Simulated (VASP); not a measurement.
# CdI2 (P-3m1) in VASP: notebook

The runs below take CdI2 through single point, with PBEsol.

All numbers are computed with VASP 6.6.1; they aren't measurements. Logs are shortened: lines on timing, memory, paths and dates and some standing lists are left out, and cuts for length are marked.

### 1 The cell of the first run

It takes space group P-3m1 (No. 164, trigonal). Conventional cell: a = 4.242 Å, b = 4.242 Å, c = 6.953 Å, α = 90.00°, β = 90.00°, γ = 120.00°. Within 3.9 Å of Cd (site symmetry -3m) lie 6 I at 2.98 Å. I (site symmetry 3m) has 3 Cd at 2.98 Å within 3.9 Å.

### 2 Single point, PBEsol (in-plane strain +0.005, then relaxed in part)

File INCAR:

```
SYSTEM = CdI2
ALGO = Normal
EDIFF = 1E-6
ENCUT = 500
GGA = PS
GGA_COMPAT = .False.
ISIF = 2
ISMEAR = 0
LASPH = .True.
LCHARG = .False.
LREAL = .False.
LWAVE = .False.
NBANDS = 20
NELM = 120
PREC = Accurate
SIGMA = 0.01
```

File KPOINTS:

```
k-points
0
Gamma
  6 6 4
  0 0 0
```

File POSCAR:

```
CdI2
1.0
    4.2417115631      0.0000000000      0.0000000000
   -2.1208557816      3.6734299692      0.0000000000
    0.0000000000      0.0000000000      6.9532867174
Cd I
1 2
Direct
    0.0000000000      0.0000000000      0.0000000000
    0.3333333333      0.6666666667      0.2436825979
    0.6666666667      0.3333333333      0.7563174021
```

Potentials or basis: VASP PAW PBE potentials, release 64 (Cd, I).

Launch:

```sh
> cat potpaw_PBE.64/Cd/POTCAR potpaw_PBE.64/I/POTCAR > POTCAR
> mpirun -np 1 vasp_std > vasp.out
```

OUTCAR:

```text
SYSTEM = CdI2
   EDIFF = 1E-6
   ENCUT = 500
   GGA = PS
   ISIF = 2
   ISMEAR = 0
   LASPH = .True.
   LREAL = .False.
   NELM = 120
   PREC = Accurate

 ion  position               nearest neighbor table
   1  0.000  0.000  0.000-   2 2.98   3 2.98   3 2.98   2 2.98   3 2.98   2 2.98
   2  0.333  0.667  0.244-   1 2.98   1 2.98   1 2.98
   3  0.667  0.333  0.756-   1 2.98   1 2.98   1 2.98

  LATTYP: Found a hexagonal cell.
 ALAT       =     4.2417115631
 C/A-ratio  =     1.6392643898

  Lattice vectors:

 A1 = (   4.2417115631,   0.0000000000,   0.0000000000)
 A2 = (  -2.1208557816,   3.6734299692,   0.0000000000)
 A3 = (   0.0000000000,   0.0000000000,   6.9532867174)

Analysis of symmetry for initial positions (statically):
=====================================================================
 Subroutine PRICEL returns:
 Original cell was already a primitive cell.

 Routine SETGRP: Setting up the symmetry group for a
 hexagonal supercell.

 Subroutine GETGRP returns: Found 12 space group operations
 (whereof 12 operations were pure point group operations)
 out of a pool of 24 trial point group operations.

The static configuration has the point symmetry D_3d.

Analysis of symmetry for dynamics (positions and initial velocities):
=====================================================================
 Subroutine PRICEL returns:
 Original cell was already a primitive cell.

 Routine SETGRP: Setting up the symmetry group for a
 hexagonal supercell.

 Subroutine GETGRP returns: Found 12 space group operations
 (whereof 12 operations were pure point group operations)
 out of a pool of 24 trial point group operations.

The dynamic configuration has the point symmetry D_3d.

 Subroutine INISYM returns: Found 12 space group operations
 (whereof 12 operations are pure point group operations),
 and found     1 'primitive' translations

----------------------------------------------------------------------------------------

                                     Primitive cell

  volume of cell :     108.3435

  direct lattice vectors                    reciprocal lattice vectors
     4.241711563  0.000000000  0.000000000     0.235753890  0.136112572  0.000000000
    -2.120855782  3.673429969  0.000000000     0.000000000  0.272225143  0.000000000
     0.000000000  0.000000000  6.953286717     0.000000000  0.000000000  0.143816880

  length of vectors
     4.241711563  4.241711563  6.953286717     0.272225143  0.272225143  0.143816880

  position of ions in fractional coordinates (direct lattice)
     0.000000000  0.000000000  0.000000000
     0.333333333  0.666666667  0.243682598
     0.666666667  0.333333333  0.756317402

  ion indices of the primitive-cell ions
   primitive index   ion index
                 1           1
                 2           2
                 3           3

----------------------------------------------------------------------------------------

 KPOINTS: k-points

Automatic generation of k-mesh.
 Grid dimensions read from file:
 generate k-points for:    6    6    4

 Generating k-lattice:

  Cartesian coordinates                     Fractional coordinates (reciprocal lattice)
     0.039292315  0.022685429  0.000000000     0.166666667  0.000000000  0.000000000
     0.000000000  0.045370857  0.000000000     0.000000000  0.166666667  0.000000000
     0.000000000  0.000000000  0.035954220     0.000000000  0.000000000  0.250000000

  Length of vectors
     0.045370857  0.045370857  0.035954220

  Shift w.r.t. Gamma in fractional coordinates (k-lattice)
     0.000000000  0.000000000  0.000000000

 Subroutine IBZKPT returns following result:
 ===========================================

 Found     24 irreducible k-points:

 Following reciprocal coordinates:
            Coordinates               Weight
  0.000000  0.000000  0.000000      1.000000
  0.166667 -0.000000  0.000000      6.000000
  0.333333  0.000000  0.000000      6.000000
  0.500000 -0.000000  0.000000      3.000000
  0.166667  0.166667  0.000000      6.000000
  0.333333  0.166667  0.000000     12.000000
[... 16 lines left out ...]
  0.333333  0.166667  0.500000     12.000000
  0.333333  0.333333  0.500000      2.000000
   k-points           NKPTS =     24   k-points in BZ     NKDIM =     24   number of bands    NBANDS=     20
   number of dos      NEDOS =    301   number of ions     NIONS =      3
   total plane-waves  NPLWV =  55296
   dimension x,y,z NGX =    32 NGY =   32 NGZ =   54
   dimension x,y,z NGXF=    64 NGYF=   64 NGZF=  108
   ions per type =               1   2
   NGX,Y,Z   is equivalent  to a cutoff of  12.54, 12.54, 12.91 a.u.
   NGXF,Y,Z  is equivalent  to a cutoff of  25.08, 25.08, 25.82 a.u.
 SYSTEM =  CdI2
   PREC   = accura    normal or accurate (medium, high low for compatibility)
   ISTART =      0    job   : 0-new  1-cont  2-samecut
   ICHARG =      2    charge: 1-file 2-atom 10-const
   ISPIN  =      1    spin polarized calculation?
   LNONCOLLINEAR =      F non collinear calculations
   LSORBIT =      F    spin-orbit coupling
   LASPH  =      T    aspherical Exc in radial PAW
   ENCUT  =  500.0 eV  36.75 Ry    6.06 a.u.   7.73  7.73 12.68*2*pi/ulx,y,z
   NELM   =    120;   NELMIN=  2; NELMDL= -5     # of ELM steps
   EDIFF  = 0.1E-05   stopping-criterion for ELM
   LREAL  =      F    real-space projection
   EDIFFG = 0.1E-04   stopping-criterion for IOM
   NSW    =      0    number of steps for IOM
   IBRION =     -1    ionic relax: 0-MD 1-quasi-New 2-CG
   NFREE  =      0    steps in history (QN), initial steepest desc. (CG)
   ISIF   =      2    stress and relaxation
   ISYM   =      2    0-nonsym 1-usesym 2-fastsym
   POTIM  = 0.5000    time-step for ionic-motion
   TEBEG  =    0.0;   TEEND  =   0.0 temperature during run
   PSTRESS=    0.0 pullay stress
   NELECT =      26.0000    total number of electrons
   NUPDOWN=      -1.0000    fix difference up-down
   EMIN   =  10.00;   EMAX   =-10.00  energy-range for DOS
   EFERMI =   0.00;   METHOD = LEGACY
   ISMEAR =     0;   SIGMA  =   0.01  broadening in eV -4-tet -1-fermi 0-gaus
   EFERMI_NEDOS =   21; number of points for ismear=-14 and -15
   IALGO  =     38    algorithm
   IMIX   =      4    mixing-type and parameters
     AMIX     =   0.40;   BMIX     =  1.00
     AMIX_MAG =   1.60;   BMIX_MAG =  1.00
  volume/ion in A,a.u.               =      36.11       243.71
  Fermi-wavevector in a.u.,A,eV,Ry     =   1.017337  1.922489 14.081690  1.034975
  Thomas-Fermi vector in A             =   2.150732
   LORBIT       =      0    0 simple, 1 ext, 2 COOP (PROOUT), +10 PAW based schemes
   GGA     = PS    functional components
   LHFCALC =     F    Hartree Fock is set to
   AEXX    =    0.0000 exact exchange contribution
   IVDW    =     0    specifies the selected vdW correction
   LEPSILON=     F    determine dielectric tensor
   LRPA    =     F    only Hartree local field effects (RPA)
 non-spin polarized calculation
 Gauss-broadening in eV      SIGMA  =   0.01
  energy-cutoff  :      500.00
  volume of cell :      108.34
 maximum number of plane-waves:      2798
 NGX is ok and might be reduce to    32

 number of electron      25.9999994 magnetization

 Free energy of the ion-electron system (eV)
  ---------------------------------------------------
  ext. energy  EPLUGINS =         0.00000000
  ---------------------------------------------------
  free energy    TOTEN  =        -6.37525070 eV

  energy without entropy =       -6.37525070  energy(sigma->0) =       -6.37525070

 E-fermi :   1.8617     XC(G=0):  -8.6735

 val. band max:        1.7862143364   @ k =   0.1667  -0.0000   0.2500
 cond. band min:       4.1390837351   @ k =   0.5000  -0.0000   0.5000
 fundamental gap:      2.3528693988
 Fermi energy:         1.8616660414

 k-point     1 :       0.0000    0.0000    0.0000
  band No.  band energies     occupation
      1     -10.3683      2.00000
      2      -9.6664      2.00000
      3      -5.7610      2.00000
      4      -5.7610      2.00000
      5      -5.6374      2.00000
      6      -5.5477      2.00000
[... 12 lines left out ...]
     19      10.7646      0.00000
     20      10.8691      0.00000

 k-point     2 :       0.1667   -0.0000    0.0000
  band No.  band energies     occupation
      1     -10.2330      2.00000
      2      -9.6470      2.00000
      3      -5.7411      2.00000
      4      -5.6960      2.00000
      5      -5.6073      2.00000
      6      -5.5539      2.00000
[... 12 lines left out ...]
     19       9.9323      0.00000
     20      10.6889      0.00000

 k-point     3 :       0.3333    0.0000    0.0000
  band No.  band energies     occupation
      1      -9.9213      2.00000
      2      -9.6206      2.00000
      3      -5.7206      2.00000
      4      -5.6375      2.00000
      5      -5.5522      2.00000
      6      -5.5098      2.00000
[... 12 lines left out ...]
     19      10.1837      0.00000
     20      10.6948      0.00000

 k-point     4 :       0.5000   -0.0000    0.0000
  band No.  band energies     occupation
      1      -9.6797      2.00000
      2      -9.6746      2.00000
      3      -5.7197      2.00000
      4      -5.6486      2.00000
      5      -5.5396      2.00000
      6      -5.4821      2.00000
[... 12 lines left out ...]
     19      10.7492      0.00000
     20      11.2187      0.00000

 k-point     5 :       0.1667    0.1667    0.0000
  band No.  band energies     occupation
      1     -10.0087      2.00000
      2      -9.6221      2.00000
      3      -5.7168      2.00000
      4      -5.6185      2.00000
      5      -5.5749      2.00000
      6      -5.5282      2.00000
[... 12 lines left out ...]
     19       8.9539      0.00000
     20      11.0757      0.00000

 k-point     6 :       0.3333    0.1667    0.0000
  band No.  band energies     occupation
      1      -9.7369      2.00000
      2      -9.6189      2.00000
      3      -5.6823      2.00000
      4      -5.6156      2.00000
      5      -5.5402      2.00000
      6      -5.5009      2.00000
[... 12 lines left out ...]
     19      10.0753      0.00000
     20      10.8446      0.00000

 k-point     7 :       0.3333    0.3333    0.0000
  band No.  band energies     occupation
      1      -9.6290      2.00000
      2      -9.6290      2.00000
      3      -5.5916      2.00000
      4      -5.5916      2.00000
      5      -5.5201      2.00000
      6      -5.5069      2.00000
[... 12 lines left out ...]
     19       9.9978      0.00000
     20       9.9978      0.00000
[... 277 lines left out ...]
 k-point    20 :       0.3333    0.0000    0.5000
  band No.  band energies     occupation
      1      -9.8377      2.00000
      2      -9.7084      2.00000
      3      -5.7215      2.00000
      4      -5.6427      2.00000
      5      -5.5481      2.00000
      6      -5.5098      2.00000
[... 12 lines left out ...]
     19      10.7240      0.00000
     20      10.9517      0.00000

 k-point    21 :       0.5000   -0.0000    0.5000
  band No.  band energies     occupation
      1      -9.7224      2.00000
      2      -9.6254      2.00000
      3      -5.7211      2.00000
      4      -5.6527      2.00000
      5      -5.5338      2.00000
      6      -5.4822      2.00000
[... 12 lines left out ...]
     19      11.1659      0.00000
     20      11.2997      0.00000

 k-point    22 :       0.1667    0.1667    0.5000
  band No.  band energies     occupation
      1      -9.9047      2.00000
      2      -9.7370      2.00000
      3      -5.7132      2.00000
      4      -5.6317      2.00000
      5      -5.5723      2.00000
      6      -5.5414      2.00000
[... 12 lines left out ...]
     19       9.8027      0.00000
     20      10.6127      0.00000

 k-point    23 :       0.3333    0.1667    0.5000
  band No.  band energies     occupation
      1      -9.7030      2.00000
      2      -9.6501      2.00000
      3      -5.6760      2.00000
      4      -5.6182      2.00000
      5      -5.5370      2.00000
      6      -5.5014      2.00000
[... 12 lines left out ...]
     19       9.9416      0.00000
     20      11.1142      0.00000

 k-point    24 :       0.3333    0.3333    0.5000
  band No.  band energies     occupation
      1      -9.6281      2.00000
      2      -9.6281      2.00000
      3      -5.5863      2.00000
      4      -5.5863      2.00000
      5      -5.5185      2.00000
      6      -5.5020      2.00000
[... 12 lines left out ...]
     19      10.6637      0.00000
     20      10.6640      0.00000

------------------------ aborting loop because EDIFF is reached ----------------------------------------

  FORCE on cell =-STRESS in cart. coord.  units (eV):
  Direction    XX          YY          ZZ          XY          YZ          ZX
  --------------------------------------------------------------------------------------
  -------------------------------------------------------------------------------------
  Total       -0.0718629     -0.0718629      0.0703851      0.0000000      0.0000000      0.0000000
  in kB       -1.0627046     -1.0627046      1.0408497      0.0000000      0.0000000      0.0000000
  external PRESSURE =      -0.3615198 kB  Pullay stress =       0.0000000 kB

 VOLUME and BASIS-vectors are now :
 -----------------------------------------------------------------------------
  energy-cutoff  :      500.00
  volume of cell :      108.34
      direct lattice vectors                 reciprocal lattice vectors
     4.241711563  0.000000000  0.000000000     0.235753890  0.136112572  0.000000000
    -2.120855782  3.673429969  0.000000000     0.000000000  0.272225143  0.000000000
     0.000000000  0.000000000  6.953286717     0.000000000  0.000000000  0.143816880

 POSITION                                       TOTAL-FORCE (eV/Angst)
 -----------------------------------------------------------------------------------
      0.00000      0.00000      0.00000         0.000000      0.000000      0.000000
     -0.00000      2.44895      1.69439        -0.000000     -0.000000      0.025944
      2.12086      1.22448      5.25889         0.000000      0.000000     -0.025944
 -----------------------------------------------------------------------------------
    total drift:                                0.000000      0.000000     -0.000000

  FREE ENERGIE OF THE ION-ELECTRON SYSTEM (eV)
  ---------------------------------------------------
  free  energy   TOTEN  =        -6.3752506988 eV

  energy  without entropy=       -6.3752506988  energy(sigma->0) =       -6.37525070
```

Wall time 55 s (1 thread of Intel Xeon 8259CL, shared host); peak memory 0.24 GiB.

Results:

* Free energy: -6.3753 eV
* Pressure: 0.0 GPa
* Largest force: 0.026 eV/Å
* Band gap on the k mesh: 2.35 eV (least direct gap 2.55 eV)

Forces on the atoms (eV/Å):
```
Cd   0.000  0.000  0.000
I    0.000  0.000  0.026
I    0.000  0.000 -0.026
```

Stress tensor (GPa, compression positive):
```
-0.11  0.00  0.00
 0.00 -0.11  0.00
 0.00  0.00  0.10
```

Caveat: the cell differs from its parent crystal (in-plane strain +0.005, then relaxed in part); the PAW data sets were made with another functional, which shifts forces and pressure a little; spin-orbit coupling is left out, which moves the levels of the heavy elements; this functional lacks dispersion, which binds layers or chains, so the pressure and a relaxed spacing across them are unreliable. A k mesh can miss the band edges.

### 3 Single point, PBEsol (in-plane strain +0.005)

File INCAR:

```
ALGO = Normal ; EDIFF = 1E-6
ENCUT = 500 ; GGA = PS
GGA_COMPAT = F ; ISIF = 2
ISMEAR = 0 ; LASPH = T
LCHARG = T ; LELF = T
LREAL = F ; LVHAR = T
LWAVE = F ; NBANDS = 20
NELM = 120 ; PREC = Accurate
SIGMA = 0.01
```

File KPOINTS:

```
k-points
0
Gamma
  6 6 4
```

File POSCAR:

```
CdI2
1.0
    4.2417115631      0.0000000000      0.0000000000
   -2.1208557816      3.6734299692      0.0000000000
    0.0000000000      0.0000000000      6.9550842261
Cd I
1 2
Direct
    0.0000000000      0.0000000000      0.0000000000
    0.3333333333      0.6666666667      0.2442538740
    0.6666666667      0.3333333333      0.7557461260
```

Potentials or basis: VASP PAW PBE potentials, release 64 (Cd, I).

Launch:

```sh
> cat potpaw_PBE.64/Cd/POTCAR potpaw_PBE.64/I/POTCAR > POTCAR
> mpirun -np 1 vasp_std > vasp.out
```

Run time: 61 s. Hardware: 1 thread of Intel Xeon 8259CL, shared host; peak memory 0.24 GiB.

Results (log left out):

```yaml
Free_energy: -6.3754 eV
Pressure: -0.1 GPa
Largest_force: 0.003 eV/Å
Band_gap_on_the_k_mesh: 2.34 eV (least direct gap 2.54 eV)
```

Forces in eV/Å, atoms in the order of the input:
```
Cd   0.000  0.000  0.000
I    0.000  0.000  0.003
I    0.000  0.000 -0.003
```

Stress tensor (GPa, compression positive):
```
-0.17  0.00  0.00
 0.00 -0.17  0.00
 0.00  0.00  0.00
```

Levels at points of the mesh, in eV from the valence-band top:
```
           k point  band 9  band 10  band 11  band 12  band 13  band 14  band 15  band 16  band 17  band 18
(0.00, 0.00, 0.00)   -0.31    -0.31    -0.18    -0.12    -0.12     2.42     4.33     6.25     6.25     8.14
(0.50, 0.00, 0.00)   -2.84    -1.95    -1.53    -0.66    -0.13     2.60     4.90     5.89     6.52     7.51
(0.00, 0.00, 0.50)   -1.53    -0.41    -0.41     0.00     0.00     3.51     4.37     6.07     6.07     7.84
(0.50, 0.00, 0.50)   -3.20    -1.36    -1.26    -0.48    -0.39     2.34     4.86     5.77     6.48     7.22
```

Caveat: the cell differs from its parent crystal (in-plane strain +0.005); the PAW data sets were made with another functional, which shifts forces and pressure a little; spin-orbit coupling is left out, which moves the levels of the heavy elements; this functional lacks dispersion, which binds layers or chains, so the pressure and a relaxed spacing across them are unreliable.
